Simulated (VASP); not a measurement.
Write the native input for VASP 6.6.1 that does the following.

```yaml
Task: single point
Functional: PBE
Potentials_or_basis: VASP PAW PBE potentials, release 64 (Sn_d, H)
Cutoff: 500 eV
k_mesh: 4 × 4 × 4
Occupations: gaussian, width 0.2 eV
Spin: no spin polarisation
Dipole_correction: no
Further_INCAR_settings: ALGO = Normal; EDIFF = 1e-06; NBANDS = 44
```

The structure of Sn5H lies in POSCAR:

```
Sn5H
1.0
    0.0000000000      4.3856834787      4.3856834787
    4.3856834787      0.0000000000      4.3856834787
    4.3856834787      4.3856834787      0.0000000000
Sn H
5 1
Direct
    0.2500000000      0.2500000000      0.2500000000
    0.6253758272      0.1238725185      0.6253758272
    0.6253758272      0.6253758272      0.1238725185
    0.6253758272      0.6253758272      0.6253758272
    0.1238725185      0.6253758272      0.6253758272
    0.0000000000      0.0000000000      0.0000000000
```

The cell was generated, and may not be a known phase.

The input as run:

INCAR

```
SYSTEM = Sn5H
PREC = Accurate
ENCUT = 500
EDIFF = 1E-6
ISMEAR = 0
SIGMA = 0.2
LREAL = .FALSE.
LASPH = .TRUE.
NELM = 120
ALGO = Normal
ISIF = 2
LWAVE = .FALSE.
LCHARG = .FALSE.
GGA = PE
NBANDS = 44
GGA_COMPAT = .FALSE.
```

KPOINTS

```
regular mesh
0
G
  4 4 4
  0 0 0
```

Potentials or basis: VASP PAW PBE potentials, release 64 (Sn_d, H).

The run is started by

```console
$ cat potpaw_PBE.64/Sn_d/POTCAR potpaw_PBE.64/H/POTCAR > POTCAR
$ mpirun -np 1 vasp_std > vasp.out
```

Results of the run:

```yaml
Pressure: -0.4 GPa
Largest_force: 0.042 eV/Å
Band_gap_on_the_k_mesh: zero (an odd number of electrons rules out a gap without spin polarisation)
```

Caveat: spin-orbit coupling is left out, which moves the levels of the heavy elements.

Run time: 64 s on 1 thread of Intel(R) Xeon(R) Processor (Emerald Rapids), on a shared host, peak memory 0.33 GiB.
